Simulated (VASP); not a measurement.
# SiC in VASP: further runs

SiC is run at these levels: PBE; tasks: single point, relaxation of the atoms.

Everything below comes from runs of VASP 6.6.1. Logs are shortened: lines on timing, memory, paths and dates and some standing lists are left out, and cuts for length are marked.

## 1. The cell of the first run

The cell holds a slab with vacuum, 8 atoms: a = 3.076 Å, b = 3.076 Å, c = 42.831 Å, α = 90.00°, β = 90.00°, γ = 120.00°.

## 2. Single point, PBE

Input file INCAR:

```
SYSTEM = SiC
PREC = Accurate
ENCUT = 520
EDIFF = 1E-6
ISMEAR = 1
SIGMA = 0.05
LREAL = .False.
LASPH = .True.
NELM = 120
ALGO = Normal
ISIF = 2
LWAVE = .False.
LCHARG = .False.
LDIPOL = .True.
IDIPOL = 3
DIPOL = 0.5 0.5 0.275
GGA = PE
NBANDS = 26
GGA_COMPAT = .False.
NELMDL = -8
```

Input file KPOINTS:

```
regular mesh
0
Gamma
  6 6 1
  0 0 0
```

Input file POSCAR:

```
SiC
1.0
    3.0759999988      0.0000000000      0.0000000000
   -1.5379999994      2.6638941410      0.0000000000
    0.0000000000      0.0000000000     42.8309600000
Si C
4 4
Direct
    0.3333333333      0.6666666667      0.1634331801
    0.6666666667      0.3333333333      0.2223625153
    0.3333333333      0.6666666667      0.2822628986
    0.6666666667      0.3333333333      0.3415997018
    0.3333333333      0.6666666667      0.2088087682
    0.6666666667      0.3333333333      0.2677381035
    0.3333333333      0.6666666667      0.3270137738
    0.6666666667      0.3333333333      0.3863607253
```

Potentials or basis: VASP PAW PBE potentials, release 64 (Si, C).

Run with:

```
cat potpaw_PBE.64/Si/POTCAR potpaw_PBE.64/C/POTCAR > POTCAR
mpirun -np 1 vasp_std > vasp.out
```

OUTCAR:

```text
SYSTEM = SiC
   PREC = Accurate
   ENCUT = 520
   EDIFF = 1E-6
   ISMEAR = 1
   LREAL = .False.
   LASPH = .True.
   NELM = 120
   ISIF = 2
   GGA = PE
   NELMDL = -8

 ion  position               nearest neighbor table
   1  0.333  0.667  0.163-   5 1.94   2 3.09   2 3.09   2 3.09
   2  0.667  0.333  0.222-   5 1.87   5 1.87   5 1.87   6 1.94   1 3.09   1 3.09   1 3.09   3 3.12
                             3 3.12   3 3.12
   3  0.333  0.667  0.282-   6 1.88   6 1.88   6 1.88   7 1.92   4 3.10   4 3.10   4 3.10   2 3.12
                             2 3.12   2 3.12
   4  0.667  0.333  0.342-   7 1.88   7 1.88   7 1.88   8 1.92   3 3.10   3 3.10   3 3.10
   5  0.333  0.667  0.209-   2 1.87   2 1.87   2 1.87   1 1.94
   6  0.667  0.333  0.268-   3 1.88   3 1.88   3 1.88   2 1.94
   7  0.333  0.667  0.327-   4 1.88   4 1.88   4 1.88   3 1.92
   8  0.667  0.333  0.386-   4 1.92

  LATTYP: Found a hexagonal cell.
 ALAT       =     3.0759999988
 C/A-ratio  =    13.9242392772

  Lattice vectors:

 A1 = (   3.0759999988,   0.0000000000,   0.0000000000)
 A2 = (  -1.5379999994,   2.6638941410,   0.0000000000)
 A3 = (   0.0000000000,   0.0000000000,  42.8309600000)

Analysis of symmetry for initial positions (statically):
=====================================================================
 Subroutine PRICEL returns:
 Original cell was already a primitive cell.

 Routine SETGRP: Setting up the symmetry group for a
 hexagonal supercell.

 Subroutine GETGRP returns: Found  6 space group operations
 (whereof  6 operations were pure point group operations)
 out of a pool of 24 trial point group operations.

The static configuration has the point symmetry C_3v.

Analysis of symmetry for dynamics (positions and initial velocities):
=====================================================================
 Subroutine PRICEL returns:
 Original cell was already a primitive cell.

 Routine SETGRP: Setting up the symmetry group for a
 hexagonal supercell.

 Subroutine GETGRP returns: Found  6 space group operations
 (whereof  6 operations were pure point group operations)
 out of a pool of 24 trial point group operations.

The dynamic configuration has the point symmetry C_3v.

 Subroutine INISYM returns: Found  6 space group operations
 (whereof  6 operations are pure point group operations),
 and found     1 'primitive' translations

----------------------------------------------------------------------------------------

                                     Primitive cell

  volume of cell :     350.9628

  direct lattice vectors                    reciprocal lattice vectors
     3.075999999  0.000000000  0.000000000     0.325097529  0.187695146  0.000000000
    -1.537999999  2.663894141  0.000000000     0.000000000  0.375390292  0.000000000
     0.000000000  0.000000000 42.830960000     0.000000000  0.000000000  0.023347597

  length of vectors
     3.075999999  3.075999999 42.830960000     0.375390292  0.375390292  0.023347597

  position of ions in fractional coordinates (direct lattice)
     0.333333333  0.666666667  0.163433180
     0.666666667  0.333333333  0.222362515
     0.333333333  0.666666667  0.282262899
     0.666666667  0.333333333  0.341599702
     0.333333333  0.666666667  0.208808768
     0.666666667  0.333333333  0.267738104
     0.333333333  0.666666667  0.327013774
     0.666666667  0.333333333  0.386360725

  ion indices of the primitive-cell ions
   primitive index   ion index
                 1           1
                 2           2
                 3           3
                 4           4
                 5           5
                 6           6
                 7           7
                 8           8

----------------------------------------------------------------------------------------

 KPOINTS: regular mesh

Automatic generation of k-mesh.
 Grid dimensions read from file:
 generate k-points for:    6    6    1

 Generating k-lattice:

  Cartesian coordinates                     Fractional coordinates (reciprocal lattice)
     0.054182922  0.031282524  0.000000000     0.166666667  0.000000000  0.000000000
     0.000000000  0.062565049  0.000000000     0.000000000  0.166666667  0.000000000
     0.000000000  0.000000000  0.023347597     0.000000000  0.000000000  1.000000000

  Length of vectors
     0.062565049  0.062565049  0.023347597

  Shift w.r.t. Gamma in fractional coordinates (k-lattice)
     0.000000000  0.000000000  0.000000000

 Subroutine IBZKPT returns following result:
 ===========================================

 Found      7 irreducible k-points:

 Following reciprocal coordinates:
            Coordinates               Weight
  0.000000  0.000000  0.000000      1.000000
  0.166667 -0.000000  0.000000      6.000000
  0.333333  0.000000  0.000000      6.000000
  0.500000  0.000000  0.000000      3.000000
  0.166667  0.166667  0.000000      6.000000
  0.333333  0.166667  0.000000     12.000000
  0.333333  0.333333  0.000000      2.000000
   k-points           NKPTS =      7   k-points in BZ     NKDIM =      7   number of bands    NBANDS=     26
   number of dos      NEDOS =    301   number of ions     NIONS =      8
   total plane-waves  NPLWV = 184320
   dimension x,y,z NGX =    24 NGY =   24 NGZ =  320
   dimension x,y,z NGXF=    48 NGYF=   48 NGZF=  640
   ions per type =               4   4
   NGX,Y,Z   is equivalent  to a cutoff of  12.97, 12.97, 12.42 a.u.
   NGXF,Y,Z  is equivalent  to a cutoff of  25.94, 25.94, 24.84 a.u.
 SYSTEM =  SiC
   PREC   = accura    normal or accurate (medium, high low for compatibility)
   ISTART =      0    job   : 0-new  1-cont  2-samecut
   ICHARG =      2    charge: 1-file 2-atom 10-const
   ISPIN  =      1    spin polarized calculation?
   LNONCOLLINEAR =      F non collinear calculations
   LSORBIT =      F    spin-orbit coupling
   LASPH  =      T    aspherical Exc in radial PAW
   ENCUT  =  520.0 eV  38.22 Ry    6.18 a.u.   5.72  5.72 79.64*2*pi/ulx,y,z
   NELM   =    120;   NELMIN=  2; NELMDL= -8     # of ELM steps
   EDIFF  = 0.1E-05   stopping-criterion for ELM
   LREAL  =      F    real-space projection
   EDIFFG = 0.1E-04   stopping-criterion for IOM
   NSW    =      0    number of steps for IOM
   IBRION =     -1    ionic relax: 0-MD 1-quasi-New 2-CG
   NFREE  =      0    steps in history (QN), initial steepest desc. (CG)
   ISIF   =      2    stress and relaxation
   ISYM   =      2    0-nonsym 1-usesym 2-fastsym
   POTIM  = 0.5000    time-step for ionic-motion
   TEBEG  =    0.0;   TEEND  =   0.0 temperature during run
   PSTRESS=    0.0 pullay stress
   NELECT =      32.0000    total number of electrons
   NUPDOWN=      -1.0000    fix difference up-down
   EMIN   =  10.00;   EMAX   =-10.00  energy-range for DOS
   EFERMI =   0.00;   METHOD = LEGACY
   ISMEAR =     1;   SIGMA  =   0.05  broadening in eV -4-tet -1-fermi 0-gaus
   EFERMI_NEDOS =   21; number of points for ismear=-14 and -15
   IALGO  =     38    algorithm
   IMIX   =      4    mixing-type and parameters
     AMIX     =   0.40;   BMIX     =  1.00
     AMIX_MAG =   1.60;   BMIX_MAG =  1.00
  volume/ion in A,a.u.               =      43.87       296.05
  Fermi-wavevector in a.u.,A,eV,Ry     =   0.736836  1.392419  7.386984  0.542928
  Thomas-Fermi vector in A             =   1.830372
   LORBIT       =      0    0 simple, 1 ext, 2 COOP (PROOUT), +10 PAW based schemes
   GGA     = PE    functional components
   LHFCALC =     F    Hartree Fock is set to
   AEXX    =    0.0000 exact exchange contribution
   IVDW    =     0    specifies the selected vdW correction
   LEPSILON=     F    determine dielectric tensor
   LRPA    =     F    only Hartree local field effects (RPA)
 non-spin polarized calculation
 Methfessel and Paxton  Order N= 1 SIGMA  =   0.05
  energy-cutoff  :      520.00
  volume of cell :      350.96
 maximum number of plane-waves:      9484
 NGX is ok and might be reduce to    24

 dipolmoment           0.000000      0.000000     -0.108529 electrons x Angstroem

 number of electron      31.9999999 magnetization

 dipolmoment           0.000000      0.000000      0.141536 electrons x Angstroem

 Free energy of the ion-electron system (eV)
  ---------------------------------------------------
  ext. energy  EPLUGINS =         0.00000000
  ---------------------------------------------------
  free energy    TOTEN  =       -52.93675707 eV

  energy without entropy =      -52.93788318  energy(sigma->0) =      -52.93713244

 E-fermi :  -3.1338     XC(G=0):  -3.3053

 val. band max:       -3.1748687270   @ k =   0.3333   0.1667   0.0000
 cond. band min:      -2.9778188993   @ k =   0.3333   0.3333   0.0000
 fundamental gap:      0.1970498277
 Fermi energy:        -3.1337580694

 k-point     1 :       0.0000    0.0000    0.0000
  band No.  band energies     occupation
      1     -18.5286      2.00000
      2     -17.7164      2.00000
      3     -16.3573      2.00000
      4     -13.2834      2.00000
      5     -12.1331      2.00000
      6      -9.6239      2.00000
[... 18 lines left out ...]
     25       3.5556      0.00000
     26       3.6845      0.00000

 k-point     2 :       0.1667   -0.0000    0.0000
  band No.  band energies     occupation
      1     -18.0536      2.00000
      2     -17.2538      2.00000
      3     -15.9179      2.00000
      4     -12.9581      2.00000
      5     -11.6572      2.00000
      6      -9.2825      2.00000
[... 18 lines left out ...]
     25       3.3754      0.00000
[... 115 lines left out ...]
     25       4.0231      0.00000
     26       4.5501      0.00000

 k-point     7 :       0.3333    0.3333    0.0000
  band No.  band energies     occupation
      1     -14.3318      2.00000
      2     -14.1163      2.00000
      3     -14.0428      2.00000
      4     -12.2950      2.00000
      5     -10.7375      2.00000
      6     -10.3755      2.00000
[... 18 lines left out ...]
     25       4.6597      0.00000
     26       5.0399      0.00000

------------------------ aborting loop because EDIFF is reached ----------------------------------------

 vacuum level on the upper side and lower side of the slab       (xc-potential included)         1.385        -1.702

  FORCE on cell =-STRESS in cart. coord.  units (eV):
  Direction    XX          YY          ZZ          XY          YZ          ZX
  --------------------------------------------------------------------------------------
  -------------------------------------------------------------------------------------
  Total       -2.4746973     -2.4746973     -0.6520838      0.0000000      0.0000000      0.0000000
  in kB      -11.2972195    -11.2972195     -2.9768222      0.0000000      0.0000000      0.0000000
  external PRESSURE =      -8.5237537 kB  Pullay stress =       0.0000000 kB

 VOLUME and BASIS-vectors are now :
 -----------------------------------------------------------------------------
  energy-cutoff  :      520.00
  volume of cell :      350.96
      direct lattice vectors                 reciprocal lattice vectors
     3.075999999  0.000000000  0.000000000     0.325097529  0.187695146  0.000000000
    -1.537999999  2.663894141  0.000000000     0.000000000  0.375390292  0.000000000
     0.000000000  0.000000000 42.830960000     0.000000000  0.000000000  0.023347597

 POSITION                                       TOTAL-FORCE (eV/Angst)
 -----------------------------------------------------------------------------------
     -0.00000      1.77593      7.00000        -0.000000      0.000000      0.210072
      1.53800      0.88796      9.52400         0.000000      0.000000      0.885989
     -0.00000      1.77593     12.08959        -0.000000      0.000000     -0.002931
      1.53800      0.88796     14.63104         0.000000      0.000000     -0.007499
     -0.00000      1.77593      8.94348        -0.000000     -0.000000     -0.801471
      1.53800      0.88796     11.46748        -0.000000     -0.000000     -0.291545
     -0.00000      1.77593     14.00631        -0.000000      0.000000      0.001361
      1.53800      0.88796     16.54820         0.000000      0.000000      0.006024
 -----------------------------------------------------------------------------------
    total drift:                                0.000000      0.000000     -0.000348

  FREE ENERGIE OF THE ION-ELECTRON SYSTEM (eV)
  ---------------------------------------------------
  free  energy   TOTEN  =       -52.9367570728 eV

  energy  without entropy=      -52.9378831849  energy(sigma->0) =      -52.93713244

 vacuum level on the upper side and lower side of the slab         5.075         1.958
```

Wall time 7.7 min (1 thread of Intel Xeon 8259CL, shared host); peak memory 0.45 GiB.

Results:

```yaml
Free_energy: -52.9368 eV
Largest_force: 0.886 eV/Å
Band_gap_on_the_k_mesh: zero (bands 16 and 17 overlap by 3.04 eV)
```

Forces on the atoms (eV/Å):
```
Si   0.000  0.000  0.210
Si   0.000  0.000  0.886
Si   0.000  0.000 -0.003
Si   0.000  0.000 -0.007
C    0.000  0.000 -0.801
C    0.000  0.000 -0.292
C    0.000  0.000  0.001
C    0.000  0.000  0.006
```

Levels at points of the mesh, in eV from the Fermi level:
```tsv
k point	band 12	band 13	band 14	band 15	band 16	band 17	band 18	band 19
(0.00, 0.00, 0.00)	-0.96	-0.39	-0.39	-0.32	2.62	2.62	3.18	4.96
(0.50, 0.00, 0.00)	-2.69	-1.93	-1.81	-1.15	-0.90	-0.26	1.87	2.83
```

Caveat: the k points lie up to 0.39 Å⁻¹ apart, too coarse for converged energies and pressures of a metal.

(Continued in part 2 of 2.)

The gap in the log of VASP goes by the Fermi energy; the results here count the filled bands.